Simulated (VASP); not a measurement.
# SiC (P6_3mc) in VASP: a series of runs

The runs below take SiC through single point, with PBE.

Program: VASP 6.6.1. These are calculated values, not measurements. Logs are shortened: lines on timing, memory, paths and dates and some standing lists are left out, and cuts for length are marked.

## (1) The cell of the first run

It takes space group P6_3mc (No. 186, hexagonal). The conventional cell has a = 3.094 Å, b = 3.094 Å, c = 10.129 Å, α = 90.00°, β = 90.00°, γ = 120.00°. Si (site symmetry 3m) has 4 C at 1.90 Å within 2.5 Å. Within 2.5 Å of Si (site symmetry 3m) lie 4 C at 1.89 to 1.90 Å. C (site symmetry 3m) has 4 Si at 1.89 to 1.90 Å within 2.5 Å. C (site symmetry 3m) has 4 Si at 1.90 Å within 2.5 Å.

## (2) Single point, PBE

INCAR

```
PREC = Accurate ; ENCUT = 600
EDIFF = 1E-6 ; ISMEAR = 0
SIGMA = 0.01 ; LREAL = False
LASPH = True ; NELM = 120
ALGO = Normal ; ISIF = 2
LWAVE = False ; LCHARG = False
GGA = PE ; NBANDS = 26
GGA_COMPAT = False
```

KPOINTS

```
Automatic mesh
0
Gamma
  12 12 4
```

POSCAR

```
SiC
1.0
    3.0941201823     -0.0000000029      0.0000000000
   -1.5470600887      2.6795866817      0.0000000000
    0.0000000000      0.0000000000     10.1293391983
Si C
4 4
Direct
    0.6666666667      0.3333333333      0.9378441882
    0.3333333333      0.6666666667      0.4378441882
    0.0000000000      0.0000000000      0.6878995563
    0.0000000000      0.0000000000      0.1878995563
    0.6666666667      0.3333333333      0.7498074461
    0.3333333333      0.6666666667      0.2498074461
    0.0000000000      0.0000000000      0.5004478094
    0.0000000000      0.0000000000      0.0004478094
```

Potentials or basis: VASP PAW PBE potentials, release 64 (Si, C).

Command:

```console
$ cat potpaw_PBE.64/Si/POTCAR potpaw_PBE.64/C/POTCAR > POTCAR
$ mpirun -np 1 vasp_std > vasp.out
```

OUTCAR:

```text
PREC = Accurate
   ENCUT = 600
   EDIFF = 1E-6
   ISMEAR = 0
   LREAL = False
   LASPH = True
   NELM = 120
   ISIF = 2
   GGA = PE

 ion  position               nearest neighbor table
   1  0.667  0.333  0.938-   8 1.90   8 1.90   8 1.90   5 1.90   3 3.10   3 3.10   3 3.10   4 3.10
                             4 3.10   4 3.10
   2  0.333  0.667  0.438-   7 1.90   7 1.90   7 1.90   6 1.90   4 3.10   4 3.10   4 3.10   3 3.10
                             3 3.10   3 3.10
   3  0.000  0.000  0.688-   5 1.89   5 1.89   5 1.89   7 1.90   1 3.10   1 3.10   1 3.10   2 3.10
                             2 3.10   2 3.10
   4  0.000  0.000  0.188-   6 1.89   6 1.89   6 1.89   8 1.90   2 3.10   2 3.10   2 3.10   1 3.10
                             1 3.10   1 3.10
   5  0.667  0.333  0.750-   3 1.89   3 1.89   3 1.89   1 1.90
   6  0.333  0.667  0.250-   4 1.89   4 1.89   4 1.89   2 1.90
   7  0.000  0.000  0.500-   2 1.90   2 1.90   2 1.90   3 1.90
   8  0.000  0.000  0.000-   1 1.90   1 1.90   1 1.90   4 1.90

  LATTYP: Found a hexagonal cell.
 ALAT       =     3.0941201823
 C/A-ratio  =     3.2737381231

  Lattice vectors:

 A1 = (   3.0941201823,  -0.0000000029,   0.0000000000)
 A2 = (  -1.5470600887,   2.6795866817,   0.0000000000)
 A3 = (   0.0000000000,   0.0000000000,  10.1293391983)

Analysis of symmetry for initial positions (statically):
=====================================================================
 Subroutine PRICEL returns:
 Original cell was already a primitive cell.

 Routine SETGRP: Setting up the symmetry group for a
 hexagonal supercell.

 Subroutine GETGRP returns: Found 12 space group operations
 (whereof  6 operations were pure point group operations)
 out of a pool of 24 trial point group operations.

The static configuration has the point symmetry C_3v.
 The point group associated with its full space group is C_6v.

Analysis of symmetry for dynamics (positions and initial velocities):
=====================================================================
 Subroutine PRICEL returns:
 Original cell was already a primitive cell.

 Routine SETGRP: Setting up the symmetry group for a
 hexagonal supercell.

 Subroutine GETGRP returns: Found 12 space group operations
 (whereof  6 operations were pure point group operations)
 out of a pool of 24 trial point group operations.

The dynamic configuration has the point symmetry C_3v.
 The point group associated with its full space group is C_6v.

 Subroutine INISYM returns: Found 12 space group operations
 (whereof  6 operations are pure point group operations),
 and found     1 'primitive' translations

----------------------------------------------------------------------------------------

                                     Primitive cell

  volume of cell :      83.9820

  direct lattice vectors                    reciprocal lattice vectors
     3.094120182 -0.000000003  0.000000000     0.323193652  0.186595941  0.000000000
    -1.547060089  2.679586682  0.000000000     0.000000000  0.373191883  0.000000000
     0.000000000  0.000000000 10.129339198     0.000000000  0.000000000  0.098723123

  length of vectors
     3.094120182  3.094120182 10.129339198     0.373191883  0.373191883  0.098723123

  position of ions in fractional coordinates (direct lattice)
     0.666666667  0.333333333  0.937844188
     0.333333333  0.666666667  0.437844188
     0.000000000  0.000000000  0.687899556
     0.000000000  0.000000000  0.187899556
     0.666666667  0.333333333  0.749807446
     0.333333333  0.666666667  0.249807446
     0.000000000  0.000000000  0.500447809
     0.000000000  0.000000000  0.000447809

  ion indices of the primitive-cell ions
   primitive index   ion index
                 1           1
                 2           2
                 3           3
                 4           4
                 5           5
                 6           6
                 7           7
                 8           8

----------------------------------------------------------------------------------------

 KPOINTS: Automatic mesh

Automatic generation of k-mesh.
 Grid dimensions read from file:
 generate k-points for:   12   12    4

 Generating k-lattice:

  Cartesian coordinates                     Fractional coordinates (reciprocal lattice)
     0.026932804  0.015549662  0.000000000     0.083333333  0.000000000  0.000000000
     0.000000000  0.031099324  0.000000000     0.000000000  0.083333333  0.000000000
     0.000000000  0.000000000  0.024680781     0.000000000  0.000000000  0.250000000

  Length of vectors
     0.031099324  0.031099324  0.024680781

  Shift w.r.t. Gamma in fractional coordinates (k-lattice)
     0.000000000  0.000000000  0.000000000

 Subroutine IBZKPT returns following result:
 ===========================================

 Found     57 irreducible k-points:

 Following reciprocal coordinates:
            Coordinates               Weight
  0.000000  0.000000  0.000000      1.000000
  0.083333  0.000000  0.000000      6.000000
  0.166667  0.000000  0.000000      6.000000
  0.250000  0.000000  0.000000      6.000000
  0.333333  0.000000  0.000000      6.000000
  0.416667 -0.000000  0.000000      6.000000
[... 16 lines left out ...]
  0.250000  0.000000  0.250000     12.000000
  0.333333  0.000000  0.250000     12.000000
 [... further k-points ...]
   k-points           NKPTS =     57   k-points in BZ     NKDIM =     57   number of bands    NBANDS=     26
   number of dos      NEDOS =    301   number of ions     NIONS =      8
   total plane-waves  NPLWV =  65856
   dimension x,y,z NGX =    28 NGY =   28 NGZ =   84
   dimension x,y,z NGXF=    56 NGYF=   56 NGZF=  168
   ions per type =               4   4
   NGX,Y,Z   is equivalent  to a cutoff of  15.04, 15.04, 13.79 a.u.
   NGXF,Y,Z  is equivalent  to a cutoff of  30.09, 30.09, 27.57 a.u.
 SYSTEM =  unknown system
   PREC   = accura    normal or accurate (medium, high low for compatibility)
   ISTART =      0    job   : 0-new  1-cont  2-samecut
   ICHARG =      2    charge: 1-file 2-atom 10-const
   ISPIN  =      1    spin polarized calculation?
   LNONCOLLINEAR =      F non collinear calculations
   LSORBIT =      F    spin-orbit coupling
   LASPH  =      T    aspherical Exc in radial PAW
   ENCUT  =  600.0 eV  44.10 Ry    6.64 a.u.   6.18  6.18 20.23*2*pi/ulx,y,z
   NELM   =    120;   NELMIN=  2; NELMDL= -5     # of ELM steps
   EDIFF  = 0.1E-05   stopping-criterion for ELM
   LREAL  =      F    real-space projection
[... 7 lines left out ...]
   TEBEG  =    0.0;   TEEND  =   0.0 temperature during run
   PSTRESS=    0.0 pullay stress
   NELECT =      32.0000    total number of electrons
   NUPDOWN=      -1.0000    fix difference up-down
   EMIN   =  10.00;   EMAX   =-10.00  energy-range for DOS
   EFERMI =   0.00;   METHOD = LEGACY
   ISMEAR =     0;   SIGMA  =   0.01  broadening in eV -4-tet -1-fermi 0-gaus
   EFERMI_NEDOS =   21; number of points for ismear=-14 and -15
   IALGO  =     38    algorithm
   IMIX   =      4    mixing-type and parameters
     AMIX     =   0.40;   BMIX     =  1.00
     AMIX_MAG =   1.60;   BMIX_MAG =  1.00
  volume/ion in A,a.u.               =      10.50        70.84
  Fermi-wavevector in a.u.,A,eV,Ry     =   1.186851  2.242823 19.165368  1.408615
  Thomas-Fermi vector in A             =   2.323015
   LORBIT       =      0    0 simple, 1 ext, 2 COOP (PROOUT), +10 PAW based schemes
   GGA     = PE    functional components
   LHFCALC =     F    Hartree Fock is set to
   AEXX    =    0.0000 exact exchange contribution
   IVDW    =     0    specifies the selected vdW correction
   LEPSILON=     F    determine dielectric tensor
   LRPA    =     F    only Hartree local field effects (RPA)
 non-spin polarized calculation
 Gauss-broadening in eV      SIGMA  =   0.01
  energy-cutoff  :      600.00
  volume of cell :       83.98
 maximum number of plane-waves:      2820
 NGX is ok and might be reduce to    28

 number of electron      32.0000000 magnetization

 Free energy of the ion-electron system (eV)
  ---------------------------------------------------
  ext. energy  EPLUGINS =         0.00000000
  ---------------------------------------------------
  free energy    TOTEN  =       -60.25450850 eV

  energy without entropy =      -60.25450850  energy(sigma->0) =      -60.25450850

 E-fermi :   8.1047     XC(G=0): -11.2898

 val. band max:        8.0100679368   @ k =   0.0000   0.0000   0.0000
 cond. band min:      10.2334328520   @ k =   0.5000   0.0000   0.0000
 fundamental gap:      2.2233649152
 Fermi energy:         8.1047094117

 k-point     1 :       0.0000    0.0000    0.0000
  band No.  band energies     occupation
      1      -7.3552      2.00000
      2      -6.1921      2.00000
      3      -6.1563      2.00000
      4      -3.8434      2.00000
      5      -0.5172      2.00000
      6       3.6577      2.00000
[... 18 lines left out ...]
     25      15.2994      0.00000
     26      15.9847      0.00000

 k-point     2 :       0.0833    0.0000    0.0000
  band No.  band energies     occupation
      1      -7.2360      2.00000
      2      -6.0769      2.00000
      3      -6.0406      2.00000
      4      -3.7427      2.00000
      5      -0.4085      2.00000
      6       3.6934      2.00000
[... 18 lines left out ...]
     25      15.3645      0.00000
     26      15.8689      0.00000

 k-point     3 :       0.1667    0.0000    0.0000
  band No.  band energies     occupation
      1      -6.8814      2.00000
      2      -5.7355      2.00000
      3      -5.6973      2.00000
      4      -3.4498      2.00000
      5      -0.0925      2.00000
      6       3.6657      2.00000
[... 572 lines left out ...]
 k-point    23 :       0.2500    0.0000    0.2500
  band No.  band energies     occupation
      1      -6.2289      2.00000
      2      -5.6519      2.00000
      3      -4.5630      2.00000
      4      -3.2867      2.00000
      5       0.7329      2.00000
      6       2.3354      2.00000
[... 18 lines left out ...]
     25      16.6637      0.00000
     26      16.8904      0.00000

 k-point    24 :       0.3333    0.0000    0.2500
  band No.  band energies     occupation
      1      -5.4536      2.00000
      2      -4.9013      2.00000
      3      -3.8778      2.00000
      4      -2.7498      2.00000
      5       0.7798      2.00000
      6       1.3086      2.00000
[... 18 lines left out ...]
     25      16.5306      0.00000
     26      17.1548      0.00000

 [... further k-points ...]

------------------------ aborting loop because EDIFF is reached ----------------------------------------

  FORCE on cell =-STRESS in cart. coord.  units (eV):
  Direction    XX          YY          ZZ          XY          YZ          ZX
  --------------------------------------------------------------------------------------
  -------------------------------------------------------------------------------------
  Total       -0.0982186     -0.0982186     -0.0947029      0.0000000      0.0000000      0.0000000
  in kB       -1.8737781     -1.8737781     -1.8067080      0.0000000      0.0000000      0.0000000
  external PRESSURE =      -1.8514214 kB  Pullay stress =       0.0000000 kB

 VOLUME and BASIS-vectors are now :
 -----------------------------------------------------------------------------
  energy-cutoff  :      600.00
  volume of cell :       83.98
      direct lattice vectors                 reciprocal lattice vectors
     3.094120182 -0.000000003  0.000000000     0.323193652  0.186595941  0.000000000
    -1.547060089  2.679586682  0.000000000     0.000000000  0.373191883  0.000000000
     0.000000000  0.000000000 10.129339198     0.000000000  0.000000000  0.098723123

 POSITION                                       TOTAL-FORCE (eV/Angst)
 -----------------------------------------------------------------------------------
      1.54706      0.89320      9.49974        -0.000000      0.000000      0.001186
      0.00000      1.78639      4.43507         0.000000      0.000000      0.001186
      0.00000      0.00000      6.96797        -0.000000      0.000000     -0.001129
      0.00000      0.00000      1.90330         0.000000     -0.000000     -0.001129
      1.54706      0.89320      7.59505        -0.000000     -0.000000     -0.000125
      0.00000      1.78639      2.53038         0.000000     -0.000000     -0.000125
      0.00000      0.00000      5.06921        -0.000000      0.000000      0.000068
      0.00000      0.00000      0.00454         0.000000     -0.000000      0.000068
 -----------------------------------------------------------------------------------
    total drift:                                0.000000      0.000000     -0.000903

  FREE ENERGIE OF THE ION-ELECTRON SYSTEM (eV)
  ---------------------------------------------------
  free  energy   TOTEN  =       -60.2545085018 eV

  energy  without entropy=      -60.2545085018  energy(sigma->0) =      -60.25450850
```

Run time: 3.5 min. Hardware: 1 thread of Intel Xeon (Emerald Rapids), shared host; peak memory 0.3 GiB.

Results:

```yaml
Free_energy: -60.2545 eV
Pressure: -0.2 GPa
Band_gap_on_the_k_mesh: 2.22 eV (least direct gap 3.34 eV)
```

Levels at points of the mesh, in eV from the valence-band top:
| k point | band 13 | band 14 | band 15 | band 16 | band 17 | band 18 | band 19 | band 20 |
| --- | --- | --- | --- | --- | --- | --- | --- | --- |
| (0.00, 0.00, 0.00) | -0.58 | -0.05 | 0.00 | 0.00 | 4.96 | 5.54 | 6.12 | 6.18 |
| (0.50, 0.00, 0.00) | -2.34 | -2.20 | -1.56 | -1.12 | 2.22 | 2.34 | 4.18 | 4.66 |
| (0.00, 0.00, 0.50) | -0.21 | -0.21 | -0.21 | -0.21 | 5.17 | 5.17 | 6.61 | 6.61 |
| (0.50, 0.00, 0.50) | -2.48 | -2.48 | -1.54 | -1.54 | 2.63 | 2.63 | 4.17 | 4.17 |

(Part 1 of 2 ends here.)
